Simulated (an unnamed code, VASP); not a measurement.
# SnO2 in VASP and in the unnamed code

```
Sn O
1.0
     3.23734    1.86908    4.29084
    -3.23734    1.86908    4.29084
     0.00000   -3.73816    4.29084
Sn O
4 8
Direct
  0.86960 0.86237 0.86237
  0.36958 0.36240 0.86238
  0.36958 0.86238 0.36240
  0.86960 0.36239 0.36239
  0.12186 0.62088 0.62088
  0.62177 0.12086 0.62085
  0.62177 0.62085 0.12086
  0.57219 0.62651 0.62651
  0.12183 0.12087 0.12087
  0.07210 0.12656 0.62652
  0.07210 0.62652 0.12656
  0.57216 0.12652 0.12652
```

Change from the starting cell: mode 20 frozen in at -0.100 Å and mode 26 at +0.103 Å (largest displacements).

Alike in both runs: task single point; functional PBE; dispersion D3(BJ); k mesh 6 × 6 × 6; occupations gaussian, width 0.05 eV; no spin polarisation.

|  | VASP | unnamed code |
| --- | --- | --- |
| version | VASP 6.6.1 | unnamed code |
| potentials or method | VASP PAW PBE potentials, release 64 (Sn_d, O) | scalar-relativistic, plane waves, PAW |
| plane-wave cutoff (eV) | 520 | 520 |
| valence electrons in the cell | 104 | 104 |

|  | VASP | unnamed code | unnamed code less VASP |
| --- | --- | --- | --- |
| gap on the k mesh at the Fermi level (eV) | 1.49 | 1.51 | +0.021 |
| least direct gap on the mesh (eV) | 1.49 | 1.51 | +0.021 |
| pressure (GPa) | 3.3 | 2.6 | -0.68 |
| traceless stress, the component that is largest in VASP (GPa) | 6.44 | 6.35 | -0.090 |
| rms of the force components (eV/Å) | 0.743 | 0.722 | -0.0216 |

Atom by atom the forces differ by 0.033 eV/Å (rms over components).

How long it took:

|  | VASP | unnamed code |
| --- | --- | --- |
| wall time | not given | 12 s |
| run on | 1 core | 4 threads |
| processor | Intel Xeon Platinum 8488C (Sapphire Rapids) | Intel Xeon 6975P-C (Granite Rapids) |
| launch command | `mpirun -np 1 vasp_std > vasp.out` | `dft run input.yaml --threads 4 --pin off --max-ram 8192MiB --backend cpu --events-out ev --progress --plain --runs-dir out` |

Each run was timed once on a host shared with other jobs, which can slow it. A run may also have computed things that aren't shown. The unnamed code was a development build.
